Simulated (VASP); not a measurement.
# WS2 in VASP: a series of runs

Runs on WS2. Level: PBE+D3(BJ). Tasks: single point.

Program: VASP 6.6.1. These are calculated values, not measurements. Logs are shortened: lines on timing, memory, paths and dates and some standing lists are left out, and cuts for length are marked.

## 1. The cell of the first run

The cell holds a slab with vacuum, 3 atoms: a = 3.033 Å, b = 3.033 Å, c = 32.000 Å, α = 90.00°, β = 90.00°, γ = 120.00°.

## 2. Single point, PBE+D3(BJ)

Input file INCAR:

```
  PREC = Accurate
  ENCUT = 400
  EDIFF = 1E-6
  ISMEAR = 0
  SIGMA = 0.02
  LREAL = False
  LASPH = True
  NELM = 120
  ALGO = Normal
  ISIF = 2
  LWAVE = False
  LCHARG = False
  LDIPOL = True
  IDIPOL = 3
  DIPOL = 0.5 0.5 0.500
  GGA = PE
  IVDW = 12
  NBANDS = 20
  GGA_COMPAT = False
  NELMDL = -8
```

Input file KPOINTS:

```
regular mesh
0
Gamma
  12 12 1
```

Input file POSCAR:

```
WS2
1.0
    3.0330000000      0.0000000000      0.0000000000
   -1.5165000000      2.6266550497      0.0000000000
    0.0000000000      0.0000000000     32.0000000000
W S
1 2
Direct
    0.0000000000      0.0000000000      0.5000000000
    0.3333333333      0.6666666667      0.5454062500
    0.3333333333      0.6666666667      0.4545937500
```

Potentials or basis: VASP PAW PBE potentials, release 64 (W_sv, S).

Started as:

```bash
> cat potpaw_PBE.64/W_sv/POTCAR potpaw_PBE.64/S/POTCAR > POTCAR
> mpirun -np 1 vasp_std > vasp.out
```

OUTCAR:

```text
PREC = Accurate
   ENCUT = 400
   EDIFF = 1E-6
   ISMEAR = 0
   LREAL = False
   LASPH = True
   NELM = 120
   ISIF = 2
   GGA = PE
   IVDW = 12
   NELMDL = -8
 IVDW          = 12

 ion  position               nearest neighbor table
   1  0.000  0.000  0.500-   2 2.28   3 2.28   2 2.28   3 2.28   2 2.28   3 2.28
   2  0.333  0.667  0.545-   1 2.28   1 2.28   1 2.28
   3  0.333  0.667  0.455-   1 2.28   1 2.28   1 2.28

  LATTYP: Found a hexagonal cell.
 ALAT       =     3.0330000000
 C/A-ratio  =    10.5506099571

  Lattice vectors:

 A1 = (   3.0330000000,   0.0000000000,   0.0000000000)
 A2 = (  -1.5165000000,   2.6266550497,   0.0000000000)
 A3 = (   0.0000000000,   0.0000000000,  32.0000000000)

Analysis of symmetry for initial positions (statically):
=====================================================================
 Subroutine PRICEL returns:
 Original cell was already a primitive cell.

 Routine SETGRP: Setting up the symmetry group for a
 hexagonal supercell.

 Subroutine GETGRP returns: Found 12 space group operations
 (whereof 12 operations were pure point group operations)
 out of a pool of 24 trial point group operations.

The static configuration has the point symmetry D_3h.

Analysis of symmetry for dynamics (positions and initial velocities):
=====================================================================
 Subroutine PRICEL returns:
 Original cell was already a primitive cell.

 Routine SETGRP: Setting up the symmetry group for a
 hexagonal supercell.

 Subroutine GETGRP returns: Found 12 space group operations
 (whereof 12 operations were pure point group operations)
 out of a pool of 24 trial point group operations.

The dynamic configuration has the point symmetry D_3h.

 Subroutine INISYM returns: Found 12 space group operations
 (whereof 12 operations are pure point group operations),
 and found     1 'primitive' translations

----------------------------------------------------------------------------------------

                                     Primitive cell

  volume of cell :     254.9326

  direct lattice vectors                    reciprocal lattice vectors
     3.033000000  0.000000000  0.000000000     0.329706561  0.190356172  0.000000000
    -1.516500000  2.626655050  0.000000000     0.000000000  0.380712344  0.000000000
     0.000000000  0.000000000 32.000000000     0.000000000  0.000000000  0.031250000

  length of vectors
     3.033000000  3.033000000 32.000000000     0.380712344  0.380712344  0.031250000

  position of ions in fractional coordinates (direct lattice)
     0.000000000  0.000000000  0.500000000
     0.333333333  0.666666667  0.545406250
     0.333333333  0.666666667  0.454593750

  ion indices of the primitive-cell ions
   primitive index   ion index
                 1           1
                 2           2
                 3           3

----------------------------------------------------------------------------------------

 KPOINTS: regular mesh

Automatic generation of k-mesh.
 Grid dimensions read from file:
 generate k-points for:   12   12    1

 Generating k-lattice:

  Cartesian coordinates                     Fractional coordinates (reciprocal lattice)
     0.027475547  0.015863014  0.000000000     0.083333333  0.000000000  0.000000000
     0.000000000  0.031726029  0.000000000     0.000000000  0.083333333  0.000000000
     0.000000000  0.000000000  0.031250000     0.000000000  0.000000000  1.000000000

  Length of vectors
     0.031726029  0.031726029  0.031250000

  Shift w.r.t. Gamma in fractional coordinates (k-lattice)
     0.000000000  0.000000000  0.000000000

 Subroutine IBZKPT returns following result:
 ===========================================

 Found     19 irreducible k-points:

 Following reciprocal coordinates:
            Coordinates               Weight
  0.000000  0.000000  0.000000      1.000000
  0.083333  0.000000  0.000000      6.000000
  0.166667  0.000000  0.000000      6.000000
  0.250000  0.000000  0.000000      6.000000
  0.333333  0.000000  0.000000      6.000000
  0.416667  0.000000  0.000000      6.000000
[... 11 lines left out ...]
  0.333333  0.250000  0.000000     12.000000
  0.333333  0.333333  0.000000      2.000000
   k-points           NKPTS =     19   k-points in BZ     NKDIM =     19   number of bands    NBANDS=     20
   number of dos      NEDOS =    301   number of ions     NIONS =      3
   total plane-waves  NPLWV =  84000
   dimension x,y,z NGX =    20 NGY =   20 NGZ =  210
   dimension x,y,z NGXF=    40 NGYF=   40 NGZF=  420
   ions per type =               1   2
   NGX,Y,Z   is equivalent  to a cutoff of  10.96, 10.96, 10.91 a.u.
   NGXF,Y,Z  is equivalent  to a cutoff of  21.92, 21.92, 21.82 a.u.
 SYSTEM =  unknown system
   PREC   = accura    normal or accurate (medium, high low for compatibility)
   ISTART =      0    job   : 0-new  1-cont  2-samecut
   ICHARG =      2    charge: 1-file 2-atom 10-const
   ISPIN  =      1    spin polarized calculation?
   LNONCOLLINEAR =      F non collinear calculations
   LSORBIT =      F    spin-orbit coupling
   LASPH  =      T    aspherical Exc in radial PAW
   ENCUT  =  400.0 eV  29.40 Ry    5.42 a.u.   4.95  4.95 52.18*2*pi/ulx,y,z
   NELM   =    120;   NELMIN=  2; NELMDL= -8     # of ELM steps
   EDIFF  = 0.1E-05   stopping-criterion for ELM
   LREAL  =      F    real-space projection
   EDIFFG = 0.1E-04   stopping-criterion for IOM
   NSW    =      0    number of steps for IOM
   IBRION =     -1    ionic relax: 0-MD 1-quasi-New 2-CG
   NFREE  =      0    steps in history (QN), initial steepest desc. (CG)
   ISIF   =      2    stress and relaxation
   ISYM   =      2    0-nonsym 1-usesym 2-fastsym
   POTIM  = 0.5000    time-step for ionic-motion
   TEBEG  =    0.0;   TEEND  =   0.0 temperature during run
   PSTRESS=    0.0 pullay stress
   NELECT =      26.0000    total number of electrons
   NUPDOWN=      -1.0000    fix difference up-down
   EMIN   =  10.00;   EMAX   =-10.00  energy-range for DOS
   EFERMI =   0.00;   METHOD = LEGACY
   ISMEAR =     0;   SIGMA  =   0.02  broadening in eV -4-tet -1-fermi 0-gaus
   EFERMI_NEDOS =   21; number of points for ismear=-14 and -15
   IALGO  =     38    algorithm
   IMIX   =      4    mixing-type and parameters
     AMIX     =   0.40;   BMIX     =  1.00
     AMIX_MAG =   1.60;   BMIX_MAG =  1.00
  volume/ion in A,a.u.               =      84.98       573.46
  Fermi-wavevector in a.u.,A,eV,Ry     =   0.764876  1.445405  7.959880  0.585035
  Thomas-Fermi vector in A             =   1.864873
   LORBIT       =      0    0 simple, 1 ext, 2 COOP (PROOUT), +10 PAW based schemes
   GGA     = PE    functional components
   LHFCALC =     F    Hartree Fock is set to
   AEXX    =    0.0000 exact exchange contribution
   IVDW    =    12    specifies the selected vdW correction
   LEPSILON=     F    determine dielectric tensor
   LRPA    =     F    only Hartree local field effects (RPA)
 non-spin polarized calculation
 Gauss-broadening in eV      SIGMA  =   0.02
  energy-cutoff  :      400.00
  volume of cell :      254.93
 maximum number of plane-waves:      4707
 NGX is ok and might be reduce to    20
   NGX =  9   NGY =  9   NGZ =105

 dipolmoment           0.000000      0.000000      0.000000 electrons x Angstroem

 number of electron      25.9999999 magnetization

 dipolmoment           0.000000      0.000000     -0.000000 electrons x Angstroem

 Free energy of the ion-electron system (eV)
  ---------------------------------------------------
  ext. energy  EPLUGINS =         0.00000000
  ---------------------------------------------------
  free energy    TOTEN  =       -22.68593821 eV

  energy without entropy =      -22.68593821  energy(sigma->0) =      -22.68593821

 E-fermi :  -2.8758     XC(G=0):  -2.4865

 val. band max:       -3.0740536211   @ k =   0.0000   0.0000   0.0000
 cond. band min:      -1.1965701233   @ k =   0.3333   0.3333   0.0000
 fundamental gap:      1.8774834977
 Fermi energy:        -2.8757829255

 k-point     1 :       0.0000    0.0000    0.0000
  band No.  band energies     occupation
      1     -76.7423      2.00000
      2     -41.2174      2.00000
      3     -40.9050      2.00000
      4     -40.9050      2.00000
      5     -19.0139      2.00000
      6     -16.6493      2.00000
[... 12 lines left out ...]
     19       2.1927      0.00000
     20       2.6441      0.00000

 k-point     2 :       0.0833    0.0000    0.0000
  band No.  band energies     occupation
      1     -76.7399      2.00000
      2     -41.2093      2.00000
      3     -40.9472      2.00000
      4     -40.9144      2.00000
      5     -18.8658      2.00000
      6     -16.6142      2.00000
[... 12 lines left out ...]
     19       2.3786      0.00000
     20       2.8058      0.00000

 k-point     3 :       0.1667    0.0000    0.0000
  band No.  band energies     occupation
      1     -76.7334      2.00000
      2     -41.1871      2.00000
      3     -41.0612      2.00000
      4     -40.9400      2.00000
      5     -18.4466      2.00000
      6     -16.5155      2.00000
[... 12 lines left out ...]
     19       2.8363      0.00000
     20       3.2603      0.00000

 k-point     4 :       0.2500    0.0000    0.0000
  band No.  band energies     occupation
      1     -76.7244      2.00000
      2     -41.2134      2.00000
      3     -41.1567      2.00000
      4     -40.9748      2.00000
      5     -17.8286      2.00000
      6     -16.3731      2.00000
[... 314 lines left out ...]
 k-point    18 :       0.3333    0.2500    0.0000
  band No.  band energies     occupation
      1     -76.7032      2.00000
      2     -41.4060      2.00000
      3     -41.2189      2.00000
      4     -41.0841      2.00000
      5     -15.9848      2.00000
      6     -15.8875      2.00000
[... 12 lines left out ...]
     19       5.2763      0.00000
     20       6.3757      0.00000

 k-point    19 :       0.3333    0.3333    0.0000
  band No.  band energies     occupation
      1     -76.7020      2.00000
      2     -41.3638      2.00000
      3     -41.2865      2.00000
      4     -41.0799      2.00000
      5     -15.8589      2.00000
      6     -15.8378      2.00000
[... 12 lines left out ...]
     19       4.4442      0.00000
     20       6.5017      0.00000

------------------------ aborting loop because EDIFF is reached ----------------------------------------

 vacuum level on the upper side and lower side of the slab       (xc-potential included)        -0.014        -0.014

 Edisp (eV)   -1.04016

 E8    (eV) :    -0.4686

  FORCE on cell =-STRESS in cart. coord.  units (eV):
  Direction    XX          YY          ZZ          XY          YZ          ZX
  --------------------------------------------------------------------------------------
  -------------------------------------------------------------------------------------
  Total       9.78598     9.78598    12.69532     0.00000     0.00000     0.00000
  in kB      61.50203    61.50203    79.78638     0.00000     0.00000     0.00000
  external pressure =       67.60 kB  Pullay stress =        0.00 kB

 VOLUME and BASIS-vectors are now :
 -----------------------------------------------------------------------------
  energy-cutoff  :      400.00
  volume of cell :      254.93
      direct lattice vectors                 reciprocal lattice vectors
     3.033000000  0.000000000  0.000000000     0.329706561  0.190356172  0.000000000
    -1.516500000  2.626655050  0.000000000     0.000000000  0.380712344  0.000000000
     0.000000000  0.000000000 32.000000000     0.000000000  0.000000000  0.031250000

 POSITION                                       TOTAL-FORCE (eV/Angst)
 -----------------------------------------------------------------------------------
      0.00000      0.00000     16.00000         0.000000     -0.000000      0.000000
     -0.00000      1.75110     17.45300        -0.000000      0.000000      4.378380
     -0.00000      1.75110     14.54700        -0.000000      0.000000     -4.378380
 -----------------------------------------------------------------------------------
    total drift:                                0.000000     -0.000000     -0.000000

  FREE ENERGIE OF THE ION-ELECTRON SYSTEM (eV)
  ---------------------------------------------------
  free  energy   TOTEN  =       -23.7260996078 eV

  energy  without entropy=      -23.7260996078  energy(sigma->0) =      -23.72609961

 vacuum level on the upper side and lower side of the slab         2.580         2.580
```

Wall time 3.6 min (1 thread of Intel Xeon 8481C, shared host); peak memory 0.29 GiB.

Results:

```
Free energy                : -23.7261 eV
Largest force              : 4.378 eV/Å
Band gap on the k mesh     : 1.88 eV (least direct gap 2.02 eV)
Dispersion energy per atom : -0.347 eV
```

Forces on the atoms (eV/Å):
```
W    0.000  0.000  0.000
S    0.000  0.000  4.378
S    0.000  0.000 -4.378
```

Caveat: spin-orbit coupling is left out, which moves the levels of the heavy elements.

(Part 1 of 2 ends here.)
